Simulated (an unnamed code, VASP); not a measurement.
# One calculation of NaB2, two programs

INCAR

```
SYSTEM = NaB2
PREC = Accurate
ENCUT = 600
EDIFF = 1E-6
ISMEAR = 0
SIGMA = 0.1
LREAL = .FALSE.
LASPH = .TRUE.
NELM = 60
ALGO = Normal
ISIF = 3
LWAVE = .FALSE.
LCHARG = .FALSE.
GGA = PE
IBRION = 2
NSW = 90
EDIFFG = -0.04
```

KPOINTS

```
regular mesh
0
G
  6 6 6
  0 0 0
```

The input POSCAR:

```
NaB2
1.0
    0.0000000000      3.1313536557      3.1313536557
    3.1313536557      0.0000000000      3.1313536557
    3.1313536557      3.1313536557      0.0000000000
Na B
2 4
Direct
    0.7500000000      0.7500000000      0.7500000000
    0.5000000000      0.5000000000      0.5000000000
    0.1027021562      0.6918935315      0.1027021562
    0.1027021562      0.1027021562      0.1027021562
    0.6918935315      0.1027021562      0.1027021562
    0.1027021562      0.1027021562      0.6918935315
```

Input for the unnamed code:

```yaml
crystal:
  lattice:
    - [0.0, 3.1313536557, 3.1313536557]
    - [3.1313536557, 0.0, 3.1313536557]
    - [3.1313536557, 3.1313536557, 0.0]
  atoms:
    - { symbol: Na, position: [0.75, 0.75, 0.75] }
    - { symbol: Na, position: [0.5, 0.5, 0.5] }
    - { symbol: B, position: [0.1027021562, 0.6918935315, 0.1027021562] }
    - { symbol: B, position: [0.1027021562, 0.1027021562, 0.1027021562] }
    - { symbol: B, position: [0.6918935315, 0.1027021562, 0.1027021562] }
    - { symbol: B, position: [0.1027021562, 0.1027021562, 0.6918935315] }
basis:
  ecutwfc: 420
kpoints:
  mp_grid: { grid: [6, 6, 6] }
hamiltonian:
  xc: pbe
scf:
  occupations: { method: gaussian, width: 0.1 }
  lower_state_search: "off"
output:
  forces: true
  stress: true
  eigenvalues: true
relax:
  adjacent_minimum: "off"
  f_tol: 0.04
  max_steps: 70
  cell: { stress_tol: 0.4 }
```

Alike in both runs: task relaxation of cell and atoms; functional PBE; k mesh 6 × 6 × 6; occupations gaussian, width 0.1 eV; no spin polarisation.

|  | VASP | unnamed code |
| --- | --- | --- |
| version | VASP 6.6.1 | unnamed code |
| potentials or method | VASP PAW PBE potentials, release 64 (Na_pv, B) | scalar-relativistic, plane waves, PAW |
| plane-wave cutoff (eV) | 600 | 420 |
| valence electrons in the cell | 26 | 30 |

|  | VASP | unnamed code | unnamed code less VASP |
| --- | --- | --- | --- |
| gap on the k mesh at the Fermi level, each at its own relaxed structure (eV) | none | none | - |
| relaxed volume (Å³/atom) | 10.29 | 10.26 | -0.029 |
| relaxed length of the cell vector where the two differ most in proportion (Å) | 4.437 | 4.432 | -0.0042 |

A gap of «none» marks a metal or a gap that the smearing closes. VASP's potentials hold 26 valence electrons a cell and the unnamed code's 30, so a difference there can come from the potentials and not from the codes.

Cost of the runs:

- unnamed code: 5.6 s of wall time on 1 thread of an Arm Neoverse V2, started by `dft run input.yaml --threads 1 --pin off --max-ram 2560MiB --backend cpu --events-out ev --progress --plain --runs-dir out`.

Each time is that of a single run on a host shared with other jobs, which can slow it. The unnamed code's time covers its whole relaxation, of 3 steps. The unnamed code was a development build.
